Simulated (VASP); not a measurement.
Set up this calculation in VASP 6.6.1, as the native input.

```
Task                   : single point
Functional             : LDA
Potentials or basis    : VASP PAW LDA potentials, release 64 (Fe_sv)
Cutoff                 : 690 eV
k mesh                 : 14 × 14 × 10
Occupations            : fermi-dirac, width 0.1 eV
Spin                   : no spin polarisation
Dipole correction      : no
Further INCAR settings : ALGO = Normal; EDIFF = 1e-06; NBANDS = 23; ISYM = 0
```

The structure of Fe lies in POSCAR:

```
Fe
1.0
   -2.7847134958      2.7837680584      1.1882236623
    2.7837680584     -2.7847134958      1.1882236623
    1.4784430664      1.4784430664     -1.1899552327
Fe
2
Direct
    0.9999854185      0.0000145815      0.0000000000
    0.7500145815      0.2499854185      0.5000000000
```

These files were run (other wordings do the same):

INCAR

```
SYSTEM = Fe
  ALGO = Normal
  EDIFF = 1E-6
  ENCUT = 690
  GGA_COMPAT = .FALSE.
  ISIF = 2
  ISMEAR = -1
  ISYM = 0
  LASPH = .TRUE.
  LCHARG = .TRUE.
  LELF = .TRUE.
  LREAL = .FALSE.
  LVHAR = .TRUE.
  LWAVE = .FALSE.
  NBANDS = 23
  NELM = 120
  PREC = Accurate
  SIGMA = 0.1
```

KPOINTS

```
k-points
0
G
  14 14 10
  0 0 0
```

Potentials or basis: VASP PAW LDA potentials, release 64 (Fe_sv).

Command:

```console
$ cat potpaw_LDA.64/Fe_sv/POTCAR > POTCAR
$ mpirun -np 1 vasp_std > vasp.out
```

It gave:

| Quantity | Value |
| --- | --- |
| Pressure | -1.3 GPa |
| Band gap on the k mesh | zero (bands 16 and 17 overlap by 2.19 eV) |

Caveat: the run has no spin polarisation.

It took 7.3 min on 1 thread of Intel(R) Xeon(R) Platinum 8488C (Sapphire Rapids), with other jobs on the host, peak memory 0.58 GiB.
